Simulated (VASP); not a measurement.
# YbSn2Au2 (P1) in VASP: single point with PBE

Aim: the single point of YbSn2Au2 with PBE.

Everything below comes from runs of VASP 6.6.1. Logs are shortened: lines on timing, memory, paths and dates and some standing lists are left out, and cuts for length are marked.

## 1. The cell of the first run

The typed cell holds 5 atoms: a = 4.700 Å, b = 4.796 Å, c = 6.488 Å, α = 69.17°, β = 68.89°, γ = 89.58°.

## 2. Single point, PBE

Input file INCAR:

```
ALGO = Normal ; EDIFF = 1E-6
ENCUT = 600 ; GGA = PE
GGA_COMPAT = F ; ISIF = 2
ISMEAR = -1 ; LASPH = T
LCHARG = F ; LMAXMIX = 6
LREAL = F ; LWAVE = F
NBANDS = 45 ; NELM = 200
PREC = Accurate ; SIGMA = 0.1
```

Input file KPOINTS:

```
Automatic mesh
0
Gamma
  4 4 3
  0.5 0 0
```

Input file POSCAR:

```
YbSn2Au2
1.0
    0.0173170000      4.7000650000      0.0130010000
    4.7954790000      0.0173170000      0.0460390000
    2.3524340000      2.3434510000     -5.5734010000
Au Yb Sn
2 1 2
Direct
    0.7424670000      0.2403930000      0.5109600000
    0.2249150000      0.7718110000      0.4901260000
    0.0265550000      0.0018150000      0.0003460000
    0.3719280000      0.3830240000      0.2607550000
    0.6174130000      0.5989220000      0.7557730000
```

Potentials or basis: VASP PAW PBE potentials, release 64 (Au, Yb, Sn_d).

The run is started by

```console
cat potpaw_PBE.64/Au/POTCAR potpaw_PBE.64/Yb/POTCAR potpaw_PBE.64/Sn_d/POTCAR > POTCAR
mpirun -np 1 vasp_std > vasp.out
```

OUTCAR:

```text
EDIFF = 1E-6
   ENCUT = 600
   GGA = PE
   ISIF = 2
   ISMEAR = -1
   LASPH = T
   LREAL = F
   NELM = 200
   PREC = Accurate

 ion  position               nearest neighbor table
   1  0.742  0.240  0.511-   5 2.66   4 2.71   4 2.76   5 2.87   2 3.18   2 3.36   2 3.39   2 3.51
                             3 3.53   3 3.68   3 3.69
   2  0.225  0.772  0.490-   5 2.70   4 2.72   4 2.73   5 2.88   1 3.18   1 3.36   1 3.39   3 3.44
                             1 3.51   3 3.66
   3  0.027  0.002  0.000-   2 3.44   5 3.48   1 3.53   4 3.55   5 3.59   4 3.61   5 3.65   2 3.66
                             1 3.68   1 3.69   4 3.74   4 3.75
   4  0.372  0.383  0.261-   1 2.71   2 2.72   2 2.73   1 2.76   5 2.83   3 3.55   3 3.61   3 3.74
                             3 3.75
   5  0.617  0.599  0.756-   1 2.66   2 2.70   4 2.83   1 2.87   2 2.88   3 3.48   3 3.59   3 3.65

  LATTYP: Found a triclinic cell.
 ALAT       =     6.4875655697
 B/A-ratio  =     0.7244805208
 C/A-ratio  =     0.7392189269
 COS(alpha) =     0.0073216201
 COS(beta)  =     0.3556445977
 COS(gamma) =     0.3601777525

  Lattice vectors:

 A1 = (   2.3524340000,   2.3434510000,  -5.5734010000)
 A2 = (   0.0173170000,   4.7000650000,   0.0130010000)
 A3 = (   4.7954790000,   0.0173170000,   0.0460390000)

Analysis of symmetry for initial positions (statically):
=====================================================================
 Subroutine PRICEL returns:
 Original cell was already a primitive cell.

 Routine SETGRP: Setting up the symmetry group for a
 triclinic supercell.

 Subroutine GETGRP returns: Found  1 space group operations
 (whereof  1 operations were pure point group operations)
 out of a pool of  2 trial point group operations.

The static configuration has the point symmetry C_1 .

Analysis of symmetry for dynamics (positions and initial velocities):
=====================================================================
 Subroutine PRICEL returns:
 Original cell was already a primitive cell.

 Routine SETGRP: Setting up the symmetry group for a
 triclinic supercell.

 Subroutine GETGRP returns: Found  1 space group operations
 (whereof  1 operations were pure point group operations)
 out of a pool of  2 trial point group operations.

The dynamic configuration has the point symmetry C_1 .
[... 100 lines left out ...]
   LSORBIT =      F    spin-orbit coupling
   LASPH  =      T    aspherical Exc in radial PAW
   ENCUT  =  600.0 eV  44.10 Ry    6.64 a.u.   9.39  9.58 12.96*2*pi/ulx,y,z
   NELM   =    200;   NELMIN=  2; NELMDL= -5     # of ELM steps
   EDIFF  = 0.1E-05   stopping-criterion for ELM
   LREAL  =      F    real-space projection
   EDIFFG = 0.1E-04   stopping-criterion for IOM
   NSW    =      0    number of steps for IOM
   IBRION =     -1    ionic relax: 0-MD 1-quasi-New 2-CG
   NFREE  =      0    steps in history (QN), initial steepest desc. (CG)
   ISIF   =      2    stress and relaxation
   ISYM   =      2    0-nonsym 1-usesym 2-fastsym
   POTIM  = 0.5000    time-step for ionic-motion
   TEBEG  =    0.0;   TEEND  =   0.0 temperature during run
   PSTRESS=    0.0 pullay stress
   NELECT =      74.0000    total number of electrons
   NUPDOWN=      -1.0000    fix difference up-down
   EMIN   =  10.00;   EMAX   =-10.00  energy-range for DOS
   EFERMI =   0.00;   METHOD = LEGACY
   ISMEAR =    -1;   SIGMA  =   0.10  broadening in eV -4-tet -1-fermi 0-gaus
   EFERMI_NEDOS =   21; number of points for ismear=-14 and -15
   IALGO  =     38    algorithm
   IMIX   =      4    mixing-type and parameters
     AMIX     =   0.40;   BMIX     =  1.00
     AMIX_MAG =   1.60;   BMIX_MAG =  1.00
  volume/ion in A,a.u.               =      25.25       170.42
  Fermi-wavevector in a.u.,A,eV,Ry     =   1.369993  2.588911 25.536511  1.876881
  Thomas-Fermi vector in A             =   2.495819
   LORBIT       =      0    0 simple, 1 ext, 2 COOP (PROOUT), +10 PAW based schemes
   GGA     = PE    functional components
   LHFCALC =     F    Hartree Fock is set to
   AEXX    =    0.0000 exact exchange contribution
   IVDW    =     0    specifies the selected vdW correction
   LEPSILON=     F    determine dielectric tensor
   LRPA    =     F    only Hartree local field effects (RPA)
 non-spin polarized calculation
  energy-cutoff  :      600.00
  volume of cell :      126.27
 maximum number of plane-waves:      4240
 NGX is ok and might be reduce to    40
   NGX = 19   NGY = 19   NGZ = 25

 number of electron      73.9999997 magnetization

 Free energy of the ion-electron system (eV)
  ---------------------------------------------------
  ext. energy  EPLUGINS =         0.00000000
  ---------------------------------------------------
  free energy    TOTEN  =       -19.53899088 eV

  energy without entropy =      -19.39609173  energy(sigma->0) =      -19.46754130

 E-fermi :   6.4208     XC(G=0): -10.5852

 val. band max:        6.4006019990   @ k =   0.3750  -0.2500   0.3333
 cond. band min:       6.4214011269   @ k =  -0.1250  -0.2500   0.3333
 fundamental gap:      0.0207991278
 Fermi energy:         6.4208056144

 k-point     1 :       0.1250    0.0000    0.0000
  band No.  band energies     occupation
      1     -45.5779      2.00000
      2     -17.9325      2.00000
      3     -17.9134      2.00000
      4     -17.9066      2.00000
      5     -15.1366      2.00000
      6     -15.0297      2.00000
[... 1141 lines left out ...]
     44      10.2751      0.00000
     45      10.3844      0.00000

------------------------ aborting loop because EDIFF is reached ----------------------------------------

  FORCE on cell =-STRESS in cart. coord.  units (eV):
  Direction    XX          YY          ZZ          XY          YZ          ZX
  --------------------------------------------------------------------------------------
  -------------------------------------------------------------------------------------
  Total        0.7449863      0.0709506      0.1937845      0.3576206      0.4949730     -0.6640302
  in kB        9.4527381      0.9002545      2.4588297      4.5376586      6.2804509     -8.4255290
  external PRESSURE =       4.2706075 kB  Pullay stress =       0.0000000 kB

 VOLUME and BASIS-vectors are now :
 -----------------------------------------------------------------------------
  energy-cutoff  :      600.00
  volume of cell :      126.27
      direct lattice vectors                 reciprocal lattice vectors
     0.017317000  4.700065000  0.013001000    -0.001618787  0.212523688  0.088676691
     4.795479000  0.017317000  0.046039000     0.207695815 -0.001006560  0.087241502
     2.352434000  2.343451000 -5.573401000     0.001711892  0.000487437 -0.178496147

 POSITION                                       TOTAL-FORCE (eV/Angst)
 -----------------------------------------------------------------------------------
      2.36766      4.69122     -2.82706        -0.672142      0.073943     -0.137700
      4.85809      2.21907     -2.69321         0.162453      0.385921     -0.007505
      0.00998      0.12565     -0.00150        -0.064265     -0.107158     -0.017346
      2.45663      2.36579     -1.43082         0.032753      0.053687      0.410107
      4.66072      4.68337     -4.17663         0.541201     -0.406394     -0.247555
 -----------------------------------------------------------------------------------
    total drift:                                0.000740     -0.000869     -0.000213

  FREE ENERGIE OF THE ION-ELECTRON SYSTEM (eV)
  ---------------------------------------------------
  free  energy   TOTEN  =       -19.5389908775 eV

  energy  without entropy=      -19.3960917314  energy(sigma->0) =      -19.46754130
```

OSZICAR:

```text
N       E                     dE             d eps       ncg     rms          rms(c)
[... 42 lines left out ...]
DAV:  43    -0.195398703125E+02    0.10533E-03   -0.11619E-05  2013   0.206E-01    0.613E-01
DAV:  44    -0.195395632254E+02    0.30709E-03   -0.11001E-04  2472   0.655E-01    0.683E-01
DAV:  45    -0.195394098984E+02    0.15333E-03   -0.54798E-05  3492   0.304E-01    0.708E-01
DAV:  46    -0.195392104536E+02    0.19944E-03   -0.79324E-05  2562   0.385E-01    0.599E-01
DAV:  47    -0.195390497169E+02    0.16074E-03   -0.14047E-04  3096   0.566E-01    0.359E-01
DAV:  48    -0.195389910630E+02    0.58654E-04   -0.15539E-04  3864   0.406E-01    0.246E-01
DAV:  49    -0.195389903310E+02    0.73199E-06   -0.49518E-05  3864   0.174E-01    0.361E-01
DAV:  50    -0.195389908775E+02   -0.54643E-06   -0.88613E-06  2469   0.916E-02
   1 F= -.19538991E+02 E0= -.19467541E+02  d E =-.142899E+00
```

stdout:

```text
POSCAR found type information on POSCAR AuYbSn
 POSCAR found :  3 types and       5 ions
 scaLAPACK will be used
 LDA part: xc-table for (Slater+PW92), standard interpolation
 POSCAR, INCAR and KPOINTS ok, starting setup
 FFT: planning ... GRIDC
 FFT: planning ... GRID_SOFT
 FFT: planning ... GRID
 WAVECAR not read
 entering main loop
```

It took 16 min on 1 thread of Intel Xeon Platinum 8375C at 2.90GHz (Ice Lake), shared host; peak memory 0.39 GiB.

What came out:

* Free energy: -19.5390 eV
* Pressure: 0.4 GPa
* Largest force: 0.721 eV/Å
* Band gap on the k mesh: zero (bands 37 and 38 overlap by 1.23 eV)

Forces in eV/Å, atoms in the order of the input:
```
Au  -0.672  0.074 -0.138
Au   0.162  0.386 -0.008
Yb  -0.064 -0.107 -0.017
Sn   0.033  0.054  0.410
Sn   0.541 -0.406 -0.248
```

Caveat: the k points lie up to 0.37 Å⁻¹ apart, too coarse for converged energies and pressures of a metal; spin-orbit coupling is left out, which moves the levels of the heavy elements. Spin polarisation is off, so any magnetic state and its effect on volume and gap are missing.

The gap in the log of VASP goes by the Fermi energy; the results here count the filled bands.